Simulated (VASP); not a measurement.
# AgBr (Fm-3m) in VASP: a series of runs

The runs below take AgBr through single point, with PBE.

All numbers are computed with VASP 6.6.1; they aren't measurements. Logs are shortened: lines on timing, memory, paths and dates and some standing lists are left out, and cuts for length are marked.

### Step 1. The cell of the first run

It takes space group Fm-3m (No. 225, cubic). Conventional cell: a = 5.816 Å, b = 5.816 Å, c = 5.816 Å, α = 90.00°, β = 90.00°, γ = 90.00°. Within 3.8 Å of Ag (site symmetry m-3m) lie 6 Br at 2.91 Å. Within 3.8 Å of Br (site symmetry m-3m) lie 6 Ag at 2.91 Å.

### Step 2. Single point, PBE, non-collinear spin, zero start, spin-orbit coupling (24.59 Å³/atom)

Input file INCAR:

```
PREC     = Accurate       # precision mode
ENCUT    = 500            # plane-wave cutoff, eV
EDIFF    = 1E-6           # SCF threshold, eV
ISMEAR   = 1              # smearing method
SIGMA    = 0.15           # smearing width, eV
LREAL    = False          # projectors in reciprocal space
LASPH    = True           # aspherical terms in the spheres
NELM     = 200            # most SCF steps
ALGO     = Normal         # electronic algorithm
ISIF     = 2              # what is computed and relaxed
LWAVE    = False          # write WAVECAR
LCHARG   = True           # write CHGCAR
MAGMOM   = 0 0 0 0 0 0    # initial moments
LORBIT   = 11             # projections on sites
LSORBIT  = True           # spin-orbit coupling
GGA_COMPAT= False        
LORBMOM  = True         
LMAXMIX  = 4              # l up to which the mixer works
GGA      = PE             # functional
LVHAR    = True         
NBANDS   = 30             # bands
```

Input file KPOINTS:

```
regular mesh
0
Gamma
  8 8 8
```

Input file POSCAR:

```
AgBr
1.0
    0.0000000000      2.9079194629      2.9079194629
    2.9079194629      0.0000000000      2.9079194629
    2.9079194629      2.9079194629      0.0000000000
Ag Br
1 1
Direct
    0.0000000000      0.0000000000      0.0000000000
    0.5000000000      0.5000000000      0.5000000000
```

Potentials or basis: VASP PAW PBE potentials, release 64 (Ag, Br).

On the command line:

```sh
$ cat potpaw_PBE.64/Ag/POTCAR potpaw_PBE.64/Br/POTCAR > POTCAR
$ mpirun -np 1 vasp_ncl > vasp.out
```

OUTCAR:

```text
PREC = Accurate
   ENCUT = 500
   EDIFF = 1E-6
   ISMEAR = 1
   LREAL = False
   LASPH = True
   NELM = 200
   ISIF = 2
   LORBIT = 11
   LSORBIT = True
   GGA = PE

 ion  position               nearest neighbor table
   1  0.000  0.000  0.000-   2 2.91   2 2.91   2 2.91   2 2.91   2 2.91   2 2.91
   2  0.500  0.500  0.500-   1 2.91   1 2.91   1 2.91   1 2.91   1 2.91   1 2.91

  LATTYP: Found a face centered cubic cell.
 ALAT       =     5.8158389258

  Lattice vectors:

 A1 = (   0.0000000000,   2.9079194629,   2.9079194629)
 A2 = (   2.9079194629,   0.0000000000,   2.9079194629)
 A3 = (   2.9079194629,   2.9079194629,   0.0000000000)

Analysis of symmetry for initial positions (statically):
=====================================================================
 Subroutine PRICEL returns:
 Original cell was already a primitive cell.

 Routine SETGRP: Setting up the symmetry group for a
 face centered cubic supercell.

 Subroutine GETGRP returns: Found 48 space group operations
 (whereof 48 operations were pure point group operations)
 out of a pool of 48 trial point group operations.

The static configuration has the point symmetry O_h .

Analysis of symmetry for dynamics (positions and initial velocities):
=====================================================================
 Subroutine PRICEL returns:
 Original cell was already a primitive cell.

 Routine SETGRP: Setting up the symmetry group for a
 face centered cubic supercell.

 Subroutine GETGRP returns: Found 48 space group operations
 (whereof 48 operations were pure point group operations)
 out of a pool of 48 trial point group operations.

The dynamic configuration has the point symmetry O_h .

Analysis of structural, dynamic, and magnetic symmetry:
=====================================================================
 Subroutine PRICEL returns:
 Original cell was already a primitive cell.

 Routine SETGRP: Setting up the symmetry group for a
 face centered cubic supercell.

 Subroutine GETGRP returns: Found 48 space group operations
 (whereof 48 operations were pure point group operations)
 out of a pool of 48 trial point group operations.

The overall configuration has the point symmetry O_h .

 Subroutine INISYM returns: Found 48 space group operations
 (whereof 48 operations are pure point group operations),
 and found     1 'primitive' translations

----------------------------------------------------------------------------------------

                                     Primitive cell

  volume of cell :      49.1787

  direct lattice vectors                    reciprocal lattice vectors
     0.000000000  2.907919463  2.907919463    -0.171944239  0.171944239  0.171944239
     2.907919463  0.000000000  2.907919463     0.171944239 -0.171944239  0.171944239
     2.907919463  2.907919463  0.000000000     0.171944239  0.171944239 -0.171944239

  length of vectors
     4.112419143  4.112419143  4.112419143     0.297816159  0.297816159  0.297816159

  position of ions in fractional coordinates (direct lattice)
     0.000000000  0.000000000  0.000000000
     0.500000000  0.500000000  0.500000000

  ion indices of the primitive-cell ions
   primitive index   ion index
                 1           1
                 2           2

----------------------------------------------------------------------------------------

 KPOINTS: regular mesh

Automatic generation of k-mesh.
 Grid dimensions read from file:
 generate k-points for:    8    8    8

 Generating k-lattice:

  Cartesian coordinates                     Fractional coordinates (reciprocal lattice)
    -0.021493030  0.021493030  0.021493030     0.125000000  0.000000000  0.000000000
     0.021493030 -0.021493030  0.021493030     0.000000000  0.125000000  0.000000000
     0.021493030  0.021493030 -0.021493030     0.000000000  0.000000000  0.125000000
[... 98 lines left out ...]

 number of electron      18.0000003 magnetization       0.0000000     -0.0000000      0.0000000

 Free energy of the ion-electron system (eV)
  ---------------------------------------------------
  ext. energy  EPLUGINS =         0.00000000
  ---------------------------------------------------
  free energy    TOTEN  =        -5.04690558 eV

  energy without entropy =       -5.04842888  energy(sigma->0) =       -5.04741335

 E-fermi :   3.2566     XC(G=0):  -9.6626

 val. band max:        3.2324190073   @ k =   0.5000   0.0000   0.0000
 cond. band min:       3.8300360204   @ k =   0.0000   0.0000   0.0000
 fundamental gap:      0.5976170131
 Fermi energy:         3.2566148059

 k-point     1 :       0.0000    0.0000    0.0000
  band No.  band energies     occupation
      1     -11.6865      1.00000
      2     -11.6865      1.00000
      3       0.1897      1.00000
      4       0.1897      1.00000
      5       0.1897      1.00000
      6       0.1897      1.00000
[... 781 lines left out ...]
     29      15.6247      0.00000
     30      15.6247      0.00000

 [... further k-points ...]

------------------------ aborting loop because EDIFF is reached ----------------------------------------

  FORCE on cell =-STRESS in cart. coord.  units (eV):
  Direction    XX          YY          ZZ          XY          YZ          ZX
  --------------------------------------------------------------------------------------
  -------------------------------------------------------------------------------------
  Total        0.1481424      0.1481424      0.1481424     -0.0000000     -0.0000000      0.0000000
  in kB        4.8262846      4.8262846      4.8262846     -0.0000000     -0.0000000      0.0000000
  external PRESSURE =       4.8262846 kB  Pullay stress =       0.0000000 kB

 VOLUME and BASIS-vectors are now :
 -----------------------------------------------------------------------------
  energy-cutoff  :      500.00
  volume of cell :       49.18
      direct lattice vectors                 reciprocal lattice vectors
     0.000000000  2.907919463  2.907919463    -0.171944239  0.171944239  0.171944239
     2.907919463  0.000000000  2.907919463     0.171944239 -0.171944239  0.171944239
     2.907919463  2.907919463  0.000000000     0.171944239  0.171944239 -0.171944239

 POSITION                                       TOTAL-FORCE (eV/Angst)
 -----------------------------------------------------------------------------------
      0.00000      0.00000      0.00000        -0.000000      0.000000      0.000000
      2.90792      2.90792      2.90792         0.000000     -0.000000     -0.000000
 -----------------------------------------------------------------------------------
    total drift:                                0.000000      0.000000      0.000000

  FREE ENERGIE OF THE ION-ELECTRON SYSTEM (eV)
  ---------------------------------------------------
  free  energy   TOTEN  =        -5.0469055812 eV

  energy  without entropy=       -5.0484288799  energy(sigma->0) =       -5.04741335

 orbital moment (x)

 # of ion     p       d       tot
 ----------------------------------------
  1         0.000  -0.000  -0.000
  2         0.000  -0.000   0.000
 ----------------------------------------
            0.000  -0.000  -0.000

 orbital moment (y)

 # of ion     p       d       tot
 ----------------------------------------
  1        -0.000   0.000   0.000
  2        -0.000  -0.000  -0.000
 ----------------------------------------
           -0.000   0.000   0.000

 orbital moment (z)

 # of ion     p       d       tot
 ----------------------------------------
  1         0.000   0.000   0.000
  2         0.000   0.000   0.000
 ----------------------------------------
            0.000   0.000   0.000

 Spin-Orbit-Coupling matrix elements

 Ion:    1  E_soc:     -0.0387414
 l=   1
     0.0000000    -0.0010001    -0.0010001
    -0.0010001     0.0000000    -0.0010001
    -0.0010001    -0.0010001     0.0000000
 l=   2
     0.0000000    -0.0011006     0.0000000    -0.0011006    -0.0043563
    -0.0011006     0.0000000    -0.0032672    -0.0011006    -0.0010891
     0.0000000    -0.0032672     0.0000000    -0.0032672     0.0000000
    -0.0011006    -0.0011006    -0.0032672     0.0000000    -0.0010891
    -0.0043563    -0.0010891     0.0000000    -0.0010891     0.0000000
 l=   3
     0.0000000     0.0000000     0.0000000     0.0000000     0.0000000     0.0000000     0.0000000
     0.0000000     0.0000000     0.0000000     0.0000000     0.0000000     0.0000000     0.0000000
     0.0000000     0.0000000     0.0000000     0.0000000     0.0000000     0.0000000     0.0000000
     0.0000000     0.0000000     0.0000000     0.0000000     0.0000000     0.0000000     0.0000000
     0.0000000     0.0000000     0.0000000     0.0000000     0.0000000     0.0000000     0.0000000
     0.0000000     0.0000000     0.0000000     0.0000000     0.0000000     0.0000000     0.0000000
     0.0000000     0.0000000     0.0000000     0.0000000     0.0000000     0.0000000     0.0000000

 Ion:    2  E_soc:     -0.0580519
 l=   1
     0.0000000    -0.0096637    -0.0096637
    -0.0096637     0.0000000    -0.0096637
    -0.0096637    -0.0096637     0.0000000
 l=   2
     0.0000000     0.0000003     0.0000000     0.0000003    -0.0000119
     0.0000003     0.0000000    -0.0000089     0.0000003    -0.0000030
     0.0000000    -0.0000089     0.0000000    -0.0000089     0.0000000
     0.0000003     0.0000003    -0.0000089     0.0000000    -0.0000030
    -0.0000119    -0.0000030     0.0000000    -0.0000030     0.0000000
 l=   3
     0.0000000     0.0000000     0.0000000     0.0000000     0.0000000     0.0000000     0.0000000
     0.0000000     0.0000000     0.0000000     0.0000000     0.0000000     0.0000000     0.0000000
     0.0000000     0.0000000     0.0000000     0.0000000     0.0000000     0.0000000     0.0000000
     0.0000000     0.0000000     0.0000000     0.0000000     0.0000000     0.0000000     0.0000000
     0.0000000     0.0000000     0.0000000     0.0000000     0.0000000     0.0000000     0.0000000
     0.0000000     0.0000000     0.0000000     0.0000000     0.0000000     0.0000000     0.0000000
     0.0000000     0.0000000     0.0000000     0.0000000     0.0000000     0.0000000     0.0000000

 total charge

# of ion       s       p       d       tot
------------------------------------------
    1        0.217   0.139   9.352   9.708
    2        1.616   3.191   0.023   4.830
--------------------------------------------------
tot          1.833   3.330   9.375  14.538

 magnetization (x)

# of ion       s       p       d       tot
------------------------------------------
    1        0.000  -0.000  -0.000   0.000
    2       -0.000  -0.000  -0.000  -0.000
--------------------------------------------------
tot          0.000  -0.000  -0.000   0.000

 magnetization (y)

# of ion       s       p       d       tot
------------------------------------------
    1        0.000   0.000  -0.000   0.000
    2       -0.000  -0.000   0.000  -0.000
--------------------------------------------------
tot          0.000   0.000  -0.000   0.000

 magnetization (z)

# of ion       s       p       d       tot
------------------------------------------
    1        0.000   0.000  -0.000   0.000
    2        0.000  -0.000  -0.000   0.000
--------------------------------------------------
tot          0.000   0.000  -0.000   0.000
```

Run time: 2.4 min. Hardware: 1 thread of Intel Xeon 8259CL, shared host; peak memory 0.3 GiB.

Results:

```
Free energy                                           : -5.0469 eV
Pressure                                              : 0.5 GPa
Net moment                                            : 0.00 μB per cell
Valence electrons inside the program's atomic spheres : Ag 9.71; Br 4.83
```

Moments on the atoms (μB; x, y, z):
```
Ag  0.00 0.00 0.00
Br  0.00 0.00 0.00
```

[end of part 1 of 2]
